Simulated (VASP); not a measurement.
# Y5Fe14Ni in VASP: a series of runs

Y5Fe14Ni is run at these levels: PBE; tasks: single point.

Everything below comes from runs of VASP 6.6.1. Logs are shortened: lines on timing, memory, paths and dates and some standing lists are left out, and cuts for length are marked.

**1. The cell of the first run**

The cell holds a disordered packing, 20 atoms: a = 6.927 Å, b = 6.923 Å, c = 7.145 Å, α = 86.11°, β = 87.02°, γ = 91.58°.

**2. Single point, PBE**

INCAR reads:

```
SYSTEM = Y5Fe14Ni
PREC = Accurate
ENCUT = 520
EDIFF = 1E-7
ISMEAR = -1
SIGMA = 0.0905
LREAL = Auto
LASPH = .TRUE.
NELM = 100
ALGO = Normal
ISIF = 2
LWAVE = .FALSE.
LCHARG = .FALSE.
GGA = PE
ISYM = 0
NBANDS = 104
```

KPOINTS reads:

```
Automatic mesh
0
Gamma
  1 1 1
  0.25 0.25 0.25
```

POSCAR reads:

```
Y5Fe14Ni
1.0
    6.9236040000     -0.0985920000      0.1848830000
   -0.0985920000      6.9182000000      0.2398490000
    0.1848830000      0.2398490000      7.1382230000
Fe Y Ni
14 5 1
Direct
    0.7134270172      0.2679380147      0.3353169000
    0.8393430209      0.4582605474      0.5265120479
    0.9944407968      0.7745404769      0.0300688341
    0.6537004199      0.9627182343      0.4114519677
    0.5097854065      0.5944121240      0.3736092570
    0.1691830124      0.5337349391      0.3532223840
    0.0204386392      0.5992455846      0.7655369955
    0.9182515910      0.0586662252      0.1782729197
    0.1503370144      0.0980168132      0.9144633065
    0.2677618283      0.6933738884     -0.0126498771
    0.8765922149      0.7149196279      0.3389007662
    0.6627537589      0.7650988999      0.0931294652
    0.7554918918      0.4720939947     -0.0137762409
    0.4578975365      0.4496284776      0.1191053556
    0.3283968638      0.3289070436      0.6321877276
    0.6121294613      0.1125452721      0.9263051600
    0.5447399421      0.7098288507      0.7282000163
    0.2789874278      0.9466610627      0.2806030658
    0.9397041522     -0.0030506593      0.6078590393
    0.0994164870      0.3945734419      0.0770346536
```

Potentials or basis: VASP PAW PBE potentials, release 64 (Fe, Y_sv, Ni).

Started as:

```console
cat potpaw_PBE.64/Fe/POTCAR potpaw_PBE.64/Y_sv/POTCAR potpaw_PBE.64/Ni/POTCAR > POTCAR
mpirun -np 1 vasp_std > vasp.out
```

OUTCAR:

```text
SYSTEM = Y5Fe14Ni
   PREC = Accurate
   ENCUT = 520
   EDIFF = 1E-7
   ISMEAR = -1
   LREAL = Auto
   LASPH = .TRUE.
   NELM = 100
   ISIF = 2
   GGA = PE
   ISYM = 0

 ion  position               nearest neighbor table
   1  0.713  0.268  0.335-   2 2.16   4 2.17   8 2.35  14 2.69   5 2.72  13 2.78  19 3.12  16 3.28
                            15 3.37
   2  0.839  0.458  0.527-  11 2.15   1 2.16   7 2.41   6 2.56   5 2.74  17 3.08  19 3.31  15 3.63
                            15 3.65
   3  0.994  0.775  0.030-  10 2.00   7 2.32  12 2.32  11 2.32   8 2.36   9 2.53  13 2.68  20 2.75
                            18 3.01   6 3.07  19 3.34  16 3.65
   4  0.654  0.963  0.411-   1 2.17  11 2.40   8 2.46  19 2.50  12 2.73   5 2.75  18 2.81  17 2.82
                            16 3.58
   5  0.510  0.594  0.374-  14 2.18   6 2.40  12 2.43  11 2.65   1 2.72  17 2.73   2 2.74  15 2.75
                             4 2.75  18 3.01
   6  0.169  0.534  0.353-  20 2.32   5 2.40  11 2.42   2 2.56  14 2.64  15 2.67  10 2.81  18 2.94
                             3 3.07
   7  0.020  0.599  0.766-   3 2.32   2 2.41  13 2.46  10 2.50  20 2.65  19 2.98  15 3.03  17 3.42
                            17 3.68
   8  0.918  0.059  0.178-   1 2.35   3 2.36   9 2.41   4 2.46  11 2.57  20 2.65  18 2.76  12 2.78
                            16 2.87  19 3.08
   9  0.150  0.098  0.914-   8 2.41  20 2.45   3 2.53  15 2.71  19 2.81  18 2.94  10 2.96  16 3.20
                            16 3.73
  10  0.268  0.693  0.987-   3 2.00  14 2.35  20 2.38   7 2.50  17 2.59   6 2.81  18 2.82  12 2.91
                             9 2.96  16 3.69  15 3.71
  11  0.877  0.715  0.339-   2 2.15   3 2.32  12 2.37   4 2.40   6 2.42   8 2.57   5 2.65  19 2.87
                            18 3.17  17 3.51
  12  0.663  0.765  0.093-  13 2.31   3 2.32  11 2.37   5 2.43  14 2.56  16 2.65   4 2.73   8 2.78
                            17 2.82  10 2.91  18 3.24
  13  0.755  0.472  0.986-  14 2.22  12 2.31   7 2.46  20 2.56   3 2.68  16 2.72   1 2.78  17 2.87

  14  0.458  0.450  0.119-   5 2.18  13 2.22  10 2.35  20 2.54  12 2.56   6 2.64   1 2.69  16 2.98
                            17 3.24
  15  0.328  0.329  0.632-   6 2.67   9 2.71   5 2.75   7 3.03  17 3.13  16 3.27   1 3.37  19 3.51
                            20 3.54   2 3.63   2 3.65  10 3.71  18 3.79
  16  0.612  0.113  0.926-  12 2.65  13 2.72   8 2.87  14 2.98   9 3.20  17 3.24  15 3.27  19 3.28
                             1 3.28  18 3.45   4 3.58   3 3.65  10 3.69   9 3.73  17 4.32
  17  0.545  0.710  0.728-  10 2.59   5 2.73  12 2.82   4 2.82  13 2.87   2 3.08  15 3.13  14 3.24
                            16 3.24  19 3.38   7 3.42  11 3.51   7 3.68  18 4.05  16 4.32
  18  0.279  0.947  0.281-   8 2.76   4 2.81  10 2.82   9 2.94   6 2.94   3 3.01   5 3.01  11 3.17
                            12 3.24  19 3.27  16 3.45  20 3.61  15 3.79  17 4.05
  19  0.940  0.997  0.608-   4 2.50   9 2.81  11 2.87   7 2.98   8 3.08   1 3.12  18 3.27  16 3.28
                             2 3.31   3 3.34  17 3.38  15 3.51
  20  0.099  0.395  0.077-   6 2.32  10 2.38   9 2.45  14 2.54  13 2.56   7 2.65   8 2.65   3 2.75
                            15 3.54  18 3.61

[... 125 lines left out ...]
   EFERMI_NEDOS =   21; number of points for ismear=-14 and -15
   IALGO  =     38    algorithm
   IMIX   =      4    mixing-type and parameters
     AMIX     =   0.40;   BMIX     =  1.00
     AMIX_MAG =   1.60;   BMIX_MAG =  1.00
  volume/ion in A,a.u.               =      17.06       115.13
  Fermi-wavevector in a.u.,A,eV,Ry     =   1.315415  2.485775 23.542402  1.730318
  Thomas-Fermi vector in A             =   2.445600
   LORBIT       =      0    0 simple, 1 ext, 2 COOP (PROOUT), +10 PAW based schemes
   GGA     = PE    functional components
   LHFCALC =     F    Hartree Fock is set to
   AEXX    =    0.0000 exact exchange contribution
   IVDW    =     0    specifies the selected vdW correction
   LEPSILON=     F    determine dielectric tensor
   LRPA    =     F    only Hartree local field effects (RPA)
 non-spin polarized calculation
  energy-cutoff  :      520.00
  volume of cell :      341.20
 maximum number of plane-waves:      9195
 NGX is ok and might be reduce to    54

 number of electron     177.0000002 magnetization

 Free energy of the ion-electron system (eV)
  ---------------------------------------------------
  ext. energy  EPLUGINS =         0.00000000
  ---------------------------------------------------
  free energy    TOTEN  =      -141.94624374 eV

  energy without entropy =     -140.83485082  energy(sigma->0) =     -141.39054728

 E-fermi :   4.0998     XC(G=0): -11.2060

 val. band max:        4.0386935975   @ k =   0.2500   0.2500   0.2500
 cond. band min:       4.1067547641   @ k =   0.2500   0.2500   0.2500
 fundamental gap:      0.0680611666
 Fermi energy:         4.0997725538

 k-point     1 :       0.2500    0.2500    0.2500
  band No.  band energies     occupation
      1     -38.1934      2.00000
      2     -38.1479      2.00000
      3     -38.0169      2.00000
      4     -37.9775      2.00000
      5     -37.8057      2.00000
      6     -18.5370      2.00000
[... 92 lines left out ...]
     99       4.5780      0.01009
    100       4.6166      0.00660
 [bands above 100 left out]

------------------------ aborting loop because EDIFF is reached ----------------------------------------

  FORCE on cell =-STRESS in cart. coord.  units (eV):
  Direction    XX          YY          ZZ          XY          YZ          ZX
  --------------------------------------------------------------------------------------
  -------------------------------------------------------------------------------------
  Total      -14.8427843    -14.5854374    -16.7996362      1.7165733      3.5771098      1.0250141
  in kB      -69.6974651    -68.4890376    -78.8862812      8.0605368     16.7970834      4.8131725
  external PRESSURE =     -72.3575946 kB  Pullay stress =       0.0000000 kB

 VOLUME and BASIS-vectors are now :
 -----------------------------------------------------------------------------
  energy-cutoff  :      520.00
  volume of cell :      341.20
      direct lattice vectors                 reciprocal lattice vectors
     6.923604000 -0.098592000  0.184883000     0.144566624  0.002192602 -0.003818010
    -0.098592000  6.918200000  0.239849000     0.002192602  0.144748104 -0.004920421
     0.184883000  0.239849000  7.138223000    -0.003818010 -0.004920421  0.140355106

 POSITION                                       TOTAL-FORCE (eV/Angst)
 -----------------------------------------------------------------------------------
      4.97506      1.86374      2.58973        -0.295050      0.549479     -0.423325
      5.86344      3.21387      4.02345         0.280465     -0.099462      0.433867
      6.81431      5.26759      0.58427        -1.041957      0.602549     -0.374039
      4.50712      6.69451      3.28880        -0.413697     -0.180704     -0.819122
      3.54002      4.15161      2.90373         0.729777     -0.038916     -0.347662
      1.18404      3.76052      2.68067        -0.178355      0.305263      0.412233
[... 12 lines left out ...]
      6.52023      6.95024      4.75189         0.558553      0.200815      0.292704
      0.66366      2.73841      0.66291        -0.679026     -0.619190     -0.553200
 -----------------------------------------------------------------------------------
    total drift:                                0.001569     -0.002517     -0.001727

  FREE ENERGIE OF THE ION-ELECTRON SYSTEM (eV)
  ---------------------------------------------------
  free  energy   TOTEN  =      -141.9462437421 eV

  energy  without entropy=     -140.8348508179  energy(sigma->0) =     -141.39054728
```

OSZICAR:

```text
N       E                     dE             d eps       ncg     rms          rms(c)
DAV:   1     0.184608087632E+04    0.18461E+04   -0.73945E+04   208   0.194E+03
DAV:   2     0.101401959537E+03   -0.17447E+04   -0.17151E+04   208   0.534E+02
DAV:   3    -0.118306510326E+03   -0.21971E+03   -0.20270E+03   248   0.206E+02
[... 29 lines left out ...]
DAV:  33    -0.141946246444E+03   -0.36906E-05   -0.12263E-04   312   0.796E-02    0.291E-02
DAV:  34    -0.141946245027E+03    0.14174E-05   -0.25618E-05   392   0.414E-02    0.162E-02
DAV:  35    -0.141946244078E+03    0.94921E-06   -0.56335E-06   352   0.162E-02    0.900E-03
DAV:  36    -0.141946243719E+03    0.35865E-06   -0.13380E-06   304   0.936E-03    0.267E-03
DAV:  37    -0.141946243742E+03   -0.22941E-07   -0.20793E-07   144   0.334E-03
   1 F= -.14194624E+03 E0= -.14139055E+03  d E =-.111139E+01
```

Wall time 6.9 min (1 thread of Intel Xeon Platinum 8259CL at 2.50GHz (Skylake/Cascade Lake), shared host); peak memory 0.42 GiB.

Results:

- Free energy: -141.9462 eV
- Pressure: -7.2 GPa
- Largest force: 1.641 eV/Å
- Band gap on the k mesh: zero (an odd number of electrons rules out a gap without spin polarisation)

Forces on the atoms (eV/Å):
```
Fe  -0.295  0.549 -0.423
Fe   0.280 -0.099  0.434
Fe  -1.042  0.603 -0.374
Fe  -0.414 -0.181 -0.819
Fe   0.730 -0.039 -0.348
Fe  -0.178  0.305  0.412
Fe  -0.368 -0.927 -0.236
Fe  -0.309  0.517 -0.769
Fe  -0.193 -0.772  1.103
Fe   1.234 -0.149  0.103
Fe  -0.141  0.194  0.140
Fe  -0.619 -0.840  1.266
Fe   1.342  0.577  0.488
Fe  -0.533  0.302 -0.351
Y   -0.216 -0.522 -0.149
Y   -0.160  0.458  0.616
Y    0.274  0.328 -0.649
Y    0.728  0.113 -0.184
Y    0.559  0.201  0.293
Ni  -0.679 -0.619 -0.553
```

Caveat: the k points lie up to 0.91 Å⁻¹ apart, too coarse for converged energies and pressures of a metal; the atoms stand as in a frame of molecular dynamics; the run has no spin polarisation.

**3. Single point, PBE**

INCAR reads:

```
PREC = Accurate ; ENCUT = 520
EDIFF = 1E-6 ; ISMEAR = -1
SIGMA = 0.0905 ; LREAL = Auto
LASPH = T ; NELM = 100
ALGO = Normal ; ISIF = 2
LWAVE = F ; LCHARG = F
GGA = PE ; ISYM = 0
NBANDS = 104
```

KPOINTS is that of step 2.

POSCAR reads:

```
Y5Fe14Ni
1.0
    6.9236040000     -0.0985920000      0.1848830000
   -0.0985920000      6.9182000000      0.2398490000
    0.1848830000      0.2398490000      7.1382230000
Fe Y Ni
14 5 1
Direct
    0.6670292904      0.2502476010      0.3322790542
    0.8358803147      0.4661546808      0.5742271159
    0.9876731596      0.7645592710      0.0509976008
    0.6421606872      0.9626046955      0.3941942739
    0.5318223573      0.5967548108      0.3868654765
    0.1746580155      0.5413798292      0.3928094277
   -0.0137874771      0.5759998384      0.8000141050
    0.8908935562      0.1097123890      0.1495679695
    0.1890284534      0.0742398179      0.9248351454
    0.2862573565      0.7240698970     -0.0070697651
    0.8885443921      0.6522729596      0.3379942361
    0.6593107277      0.7655367270      0.1357961829
    0.7733308764      0.4123565882      0.0325033208
    0.4162210338      0.4451173710      0.1181579576
    0.3429270214      0.3287219205      0.6342359996
    0.6114051956      0.1180453429      0.9307663148
    0.5566439102      0.6972672954      0.7066197204
    0.2841391878      0.9636220427      0.2738716220
    0.9410220716      0.0023689904      0.6279830171
    0.0898499762      0.3934504461      0.0655896532
```

Potentials or basis: VASP PAW PBE potentials, release 64 (Fe, Y_sv, Ni).

Started as:

```console
cat potpaw_PBE.64/Fe/POTCAR potpaw_PBE.64/Y_sv/POTCAR potpaw_PBE.64/Ni/POTCAR > POTCAR
mpirun -np 1 vasp_std > vasp.out
```

OUTCAR:

```text
PREC = Accurate
   ENCUT = 520
   EDIFF = 1E-6
   ISMEAR = -1
   LREAL = Auto
   LASPH = T
   NELM = 100
   ISIF = 2
   GGA = PE
   ISYM = 0

 ion  position               nearest neighbor table
   1  0.667  0.250  0.332-   4 2.01   8 2.26  13 2.42   5 2.65   2 2.66  14 2.70  16 3.11  15 3.12
                            18 3.33  19 3.33
   2  0.836  0.466  0.574-  11 2.06   7 2.14   6 2.64   1 2.66   5 2.70  17 2.72  19 3.31  15 3.52
                            16 3.64  15 3.70
   3  0.988  0.765  0.051-  10 2.12  11 2.21   7 2.29  12 2.32   9 2.61   8 2.63  20 2.68  13 2.83
                            18 3.02  19 3.38  16 3.72
   4  0.642  0.963  0.394-   1 2.01  12 2.37   8 2.53   5 2.63  18 2.67  19 2.75  11 2.82  17 2.82
                            16 3.43
   5  0.532  0.597  0.387-  12 2.20  14 2.41  17 2.45   6 2.49  11 2.49   4 2.63   1 2.65   2 2.70
                            15 2.73  18 3.19
   6  0.175  0.541  0.393-  11 2.19   5 2.49  15 2.54   2 2.64  14 2.64  20 2.70  18 3.05  10 3.10
                            17 3.74
   7  0.986  0.576  0.800-   2 2.14   3 2.29  20 2.36  13 2.37  10 2.76  19 3.15  17 3.21  15 3.26
[... 5 lines left out ...]
  10  0.286  0.724  0.993-   3 2.12  14 2.30   9 2.56  20 2.64  18 2.69  17 2.72   7 2.76  12 2.84
                             6 3.10  16 3.48
[... 190 lines left out ...]
      4     -37.7757      2.00000
      5     -37.7062      2.00000
      6     -18.8016      2.00000
[... 92 lines left out ...]
     99       4.6003      0.00915
    100       4.6775      0.00390
 [bands above 100 left out]

------------------------ aborting loop because EDIFF is reached ----------------------------------------

  FORCE on cell =-STRESS in cart. coord.  units (eV):
  Direction    XX          YY          ZZ          XY          YZ          ZX
  --------------------------------------------------------------------------------------
  -------------------------------------------------------------------------------------
  Total       -7.6446036    -16.4086890    -11.2544342      3.6226818     -1.3660444      1.6607729
  in kB      -35.8968697    -77.0505052    -52.8476006     17.0110764     -6.4145535      7.7985141
  external PRESSURE =     -55.2649918 kB  Pullay stress =       0.0000000 kB

 VOLUME and BASIS-vectors are now :
 -----------------------------------------------------------------------------
  energy-cutoff  :      520.00
  volume of cell :      341.20
      direct lattice vectors                 reciprocal lattice vectors
     6.923604000 -0.098592000  0.184883000     0.144566624  0.002192602 -0.003818010
    -0.098592000  6.918200000  0.239849000     0.002192602  0.144748104 -0.004920421
     0.184883000  0.239849000  7.138223000    -0.003818010 -0.004920421  0.140355106

 POSITION                                       TOTAL-FORCE (eV/Angst)
 -----------------------------------------------------------------------------------
      4.65501      1.74520      2.55523         0.230252      2.127692      0.362620
      5.84751      3.28027      4.36531         0.021306     -1.563588      0.229103
      6.77231      5.20423      0.73002        -0.438173      0.606674     -1.305196
      4.42404      6.69073      3.16345         0.738644     -1.194167     -0.178136
      3.69482      4.16882      3.00299        -0.354208     -1.078381     -1.353183
      1.22851      3.82237      2.96610         0.326307     -0.172178     -0.980016
[... 12 lines left out ...]
      6.63113      0.07423      4.65723         0.531610     -0.040345     -0.329646
      0.59542      2.72884      0.57917         1.342030     -0.158078      0.270650
 -----------------------------------------------------------------------------------
    total drift:                               -0.001610     -0.003223     -0.000040

  FREE ENERGIE OF THE ION-ELECTRON SYSTEM (eV)
  ---------------------------------------------------
  free  energy   TOTEN  =      -140.5937960825 eV

  energy  without entropy=     -139.4045208947  energy(sigma->0) =     -139.99915849
```

stdout:

```text
POSCAR found type information on POSCAR FeY Ni
 POSCAR found :  3 types and      20 ions
 scaLAPACK will be used
 LDA part: xc-table for (Slater+PW92), standard interpolation
 POSCAR, INCAR and KPOINTS ok, starting setup
 FFT: planning ... GRIDC
 FFT: planning ... GRID_SOFT
 FFT: planning ... GRID
 WAVECAR not read
 entering main loop
```

Wall time 8.3 min (1 thread of Intel Xeon Platinum 8259CL at 2.50GHz (Skylake/Cascade Lake), shared host); peak memory 0.42 GiB.

What came out:

* Free energy: -140.5938 eV
* Pressure: -5.5 GPa
* Largest force: 2.457 eV/Å
* Band gap on the k mesh: zero (an odd number of electrons rules out a gap without spin polarisation)

Forces on the atoms (eV/Å):
```
Fe   0.230  2.128  0.363
Fe   0.021 -1.564  0.229
Fe  -0.438  0.607 -1.305
Fe   0.739 -1.194 -0.178
Fe  -0.354 -1.078 -1.353
Fe   0.326 -0.172 -0.980
Fe   0.163 -0.136 -0.115
Fe   0.578 -1.445  0.113
Fe  -0.715 -0.219  0.675
Fe   0.222 -0.388  0.031
Fe  -0.665  1.291 -0.001
Fe  -0.332 -0.223 -0.501
Fe  -0.771  2.333  0.043
Fe   0.772  0.619  0.649
Y   -0.496 -1.275  0.396
Y   -1.058 -0.672 -0.382
Y   -0.005  1.289  1.853
Y   -0.089  0.297  0.524
Y    0.532 -0.040 -0.330
Ni   1.342 -0.158  0.271
```

Caveat: the k points lie up to 0.91 Å⁻¹ apart, too coarse for converged energies and pressures of a metal; the atoms stand as in a frame of molecular dynamics; the run has no spin polarisation.

(Part 1 of 2 ends here.)

The gap in the log of VASP goes by the Fermi energy; the results here count the filled bands.